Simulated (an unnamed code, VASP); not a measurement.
# Ca: VASP beside the unnamed code

File INCAR:

```
  PREC = Accurate
  ENCUT = 500
  EDIFF = 1E-7
  ISMEAR = 0
  SIGMA = 0.1
  LREAL = F
  LASPH = T
  NELM = 120
  ALGO = Normal
  ISIF = 3
  LWAVE = F
  LCHARG = F
  GGA = PS
  IBRION = 2
  NSW = 80
  EDIFFG = -0.01
  GGA_COMPAT = F
  NELMIN = 4
```

KPOINTS

```
regular mesh
0
Gamma
  12 12 8
```

Contents of POSCAR:

```
Ca
1.0
    3.3823362313      0.0000000000      0.0000000000
   -1.6911681156      2.9291891005      0.0000000000
    0.0000000000      0.0000000000      6.4451738692
Ca
2
Direct
    0.3333333333      0.6666666667      0.2500000000
    0.6666666667      0.3333333333      0.7500000000
```

Input for the unnamed code:

```yaml
crystal:
  lattice:
    - [3.3823362313, 0.0, 0.0]
    - [-1.6911681156, 2.9291891005, 0.0]
    - [0.0, 0.0, 6.4451738692]
  atoms:
    - { symbol: Ca, position: [0.3333333333, 0.6666666667, 0.25] }
    - { symbol: Ca, position: [0.6666666667, 0.3333333333, 0.75] }
basis:
  ecutwfc: 420
kpoints:
  mp_grid: { grid: [12, 12, 8] }
hamiltonian:
  xc: pbesol
scf:
  occupations: { method: gaussian, width: 0.1 }
output:
  forces: true
  stress: true
  eigenvalues: true
relax:
  adjacent_minimum: "off"
  f_tol: 0.01
  max_steps: 60
  cell: { stress_tol: 0.1 }
```

Alike in both runs: task relaxation of cell and atoms; functional PBEsol; k mesh 12 × 12 × 8; occupations gaussian, width 0.1 eV; no spin polarisation.

|  | VASP | unnamed code |
| --- | --- | --- |
| version | VASP 6.6.1 | unnamed code |
| potentials or method | VASP PAW PBE potentials, release 64 (Ca_sv), cutoff 500 eV | scalar-relativistic, plane waves, PAW |
| valence electrons in the cell | 20 | 20 |

```csv
,VASP,unnamed code,unnamed code less VASP
"gap on the k mesh at the Fermi level, each at its own relaxed structure (eV)",none,none,-
relaxed volume (Å³/atom),40.78,40.73,-0.052
relaxed length of the cell vector where the two differ most in proportion (Å),6.348,6.341,-0.0063
```

VASP's potentials were made for PBE, not for PBEsol. A gap of «none» marks a metal or a gap that the smearing closes.

Noted on VASP's run: the volume moved by over 15 %.

How long it took:

- unnamed code: 36 s of wall time on 1 thread of an Arm Neoverse V1, started by `dft run input.yaml --threads 1 --pin off --max-ram 2560MiB --backend cpu --events-out ev --progress --plain --runs-dir out`.

Each run was timed once on a host shared with other jobs, which can slow it. The unnamed code's time covers its whole relaxation, of 8 steps. The unnamed code was a development build. These times show the scale of the cost.
